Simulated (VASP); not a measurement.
Cu, 1 atom in the cell. Symmetry: Fm-3m, No. 225, cubic system. The conventional cell has a = 3.518 Å, b = 3.518 Å, c = 3.518 Å, α = 90.00°, β = 90.00°, γ = 90.00°. Cu (site symmetry m-3m) has 12 Cu at 2.49 Å within 3.3 Å. 

| Quantity | Value |
| --- | --- |
| Program | VASP 6.6.1 |
| Task | single point |
| Functional | LDA |
| Potentials or basis | VASP PAW LDA potentials, release 64 (Cu) |
| Cutoff | 600 eV |
| k mesh | 15 × 15 × 15 |
| Occupations | fermi-dirac, width 0.15 eV |
| Spin | no spin polarisation |
| Dipole correction | no |
| Further INCAR settings | ALGO = Normal; EDIFF = 1e-06; NBANDS = 12 |

Potentials or basis: VASP PAW LDA potentials, release 64 (Cu).

The run is started by

```console
$ cat potpaw_LDA.64/Cu/POTCAR > POTCAR
$ mpirun -np 1 vasp_std > vasp.out
```

Hardware: 1 thread of Intel Xeon 8481C, on a shared host.

Q: Estimate the wall time of this run.

A: Run time: 20 s on 1 thread of Intel Xeon 8481C (shared host), peak memory 0.13 GiB. Counts: scf iterations 12, k points 120.
